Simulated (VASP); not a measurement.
Input of a VASP 6.6.1 run:

Contents of POSCAR:

```
LaFeO2
1.0
    4.0840360000     -0.0116550000      0.0106190000
   -0.0116550000      4.0627950000      0.0134520000
    0.0092450000      0.0117120000      3.5327050000
La Fe O
1 1 2
Direct
    0.4922570000      0.4645650000      0.5532900000
    0.0021420000      0.9814860000      0.0503520000
    0.5274450000      0.9779630000      0.9844520000
    0.0456950000      0.4771110000      0.0256460000
```

The input INCAR.step1:

```
SYSTEM = LaFeO2
ALGO = Normal
EDIFF = 1E-4
ENCUT = 520
GGA = PE
ISMEAR = -5
ISPIN = 2
LASPH = .True.
LCHARG = .False.
LDAU = .True.
LDAUJ = 0 0.56 0
LDAUL = -1 2 -1
LDAUTYPE = 1
LDAUU = 0 2.59 0
LMAXMIX = 6
LREAL = .False.
LWAVE = .True.
MAGMOM = -0.05 3.4 0.07 0.07
NELM = 150
PREC = Accurate
SIGMA = 0.1
```

File INCAR.step2:

```
SYSTEM = LaFeO2
ALGO = Normal
EDIFF = 1E-6
ENCUT = 520
ISIF = 2
ISMEAR = -1
ISPIN = 2
ISTART = 1
LASPH = .True.
LCHARG = .False.
LDAU = .True.
LDAUJ = 0 0.56 0
LDAUL = -1 2 -1
LDAUPRINT = 1
LDAUTYPE = 1
LDAUU = 0 2.59 0
LMAXMIX = 6
LMIXTAU = .True.
LORBIT = 11
LREAL = .False.
LWAVE = .False.
MAGMOM = -0.05 3.4 0.07 0.07
METAGGA = R2SCAN
NELM = 150
PREC = Accurate
SIGMA = 0.1
```

File KPOINTS:

```
k-points
0
Gamma
  5 5 5
  0 0 0
```

Potentials or basis: VASP PAW PBE potentials, release 64 (La, Fe, O).

Launch:

```console
$ cat potpaw_PBE.64/La/POTCAR potpaw_PBE.64/Fe/POTCAR potpaw_PBE.64/O/POTCAR > POTCAR
$ cp INCAR.step1 INCAR
$ mpirun -np 1 vasp_std > vasp.out
$ cp INCAR.step2 INCAR
$ mpirun -np 1 vasp_std > vasp.out
```

(1) Predict the largest force.

(2) Predict the site moments.

(3) Predict the pressure.

## Answers

(1) 1.094 eV/Å.

(2) La -0.08; Fe +3.42; O +0.06 μB.

(3) -4.5 GPa.

Caveat: the PAW data sets were made with another functional, which shifts forces and pressure a little; a cell with one magnetic atom can't hold antiferromagnetic order, which such compounds often take; tetrahedron occupations give inexact forces and stress in metals.

The r2SCAN+U single point behind this (4 atoms in its input) needed 11 min of wall time on one MPI rank of AMD EPYC 9R14 (Zen 4). The host was shared with other jobs.
